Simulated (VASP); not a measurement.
A run of VASP 6.6.1:

Contents of INCAR:

```
ALGO = Normal
EDIFF = 1E-6
ENCUT = 500
GGA = PE
GGA_COMPAT = False
ISIF = 2
ISMEAR = 0
LASPH = True
LCHARG = False
LREAL = False
LWAVE = False
NBANDS = 30
NELM = 120
PREC = Accurate
SIGMA = 0.2
```

The input KPOINTS:

```
k-points
0
Gamma
  3 3 4
```

The input POSCAR:

```
ZrNbTe3
1.0
    5.6712373883      0.0000000000      0.0000000000
    0.0000000000      5.6712373883      0.0000000000
    0.0000000000      0.0000000000      5.6095447925
Zr Nb Te
1 1 3
Direct
    0.0000000000      0.0000000000      0.0000000000
    0.5000000000      0.5000000000      0.0000000000
    0.0000000000      0.5000000000      0.0000000000
    0.5000000000      0.0000000000      0.0000000000
    0.0000000000      0.0000000000      0.5000000000
```

Potentials or basis: VASP PAW PBE potentials, release 64 (Zr_sv, Nb_sv, Te).

Run with:

```bash
$ cat potpaw_PBE.64/Zr_sv/POTCAR potpaw_PBE.64/Nb_sv/POTCAR potpaw_PBE.64/Te/POTCAR > POTCAR
$ mpirun -np 1 vasp_std > vasp.out
```

Hardware: 1 thread of Intel(R) Xeon(R) Processor (Emerald Rapids), with other jobs on the host.

How long does it take, and how much memory?

Wall time 100 s on 1 thread of Intel(R) Xeon(R) Processor (Emerald Rapids) (shared host), peak memory 0.28 GiB. Counts: scf iterations 17, k points 9.
